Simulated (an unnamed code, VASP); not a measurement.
TaF3 in VASP and in the unnamed code

```
Ta F
1.0
     3.95465    0.00000    0.00000
     0.00000    3.95465    0.00000
     0.00000    0.00000    3.79646
Ta F
1 3
Direct
  0.00000 0.00000 0.00000
  0.50000 0.00000 0.00000
  0.00000 0.50000 0.00000
  0.00000 0.00000 0.50000
```

Alike in both runs: task single point; functional PBE; k mesh 14 × 14 × 14; occupations gaussian, width 0.15 eV; no spin polarisation.

```csv
,VASP,unnamed code
version,VASP 6.6.1,unnamed code
potentials or method,"VASP PAW PBE potentials, release 64 (Ta_pv, F)","scalar-relativistic, plane waves, PAW"
plane-wave cutoff (eV),520,420
valence electrons in the cell,32,34
```

VASP gave:

```
gap on the k mesh at the Fermi level (eV)                     : none
pressure (GPa)                                                : 26.7
traceless stress, the component that is largest in VASP (GPa) : 13.08
```

Q: Which values does the unnamed code return?

A: gap on the k mesh at the Fermi level (eV): none; pressure (GPa): 26.2; traceless stress, the component that is largest in VASP (GPa): 12.81.

A gap of «none» marks a metal or a gap that the smearing closes. The functional is the same, so the differences come from potentials, cutoffs and numerics. VASP's potentials hold 32 valence electrons a cell and the unnamed code's 34, so a difference there can come from the potentials and not from the codes.

Neither program's run includes spin-orbit coupling.

How long it took:

- unnamed code: 23 s of wall time on 1 thread of an Arm Neoverse V2, started by `dft run input.yaml --threads 1 --pin off --max-ram 2560MiB --backend cpu --events-out ev --progress --plain --runs-dir out`.

Each run was timed once on a shared host, so it is rough. A run may also have computed things that aren't shown. The unnamed code was a development build. These times show the scale of the cost.
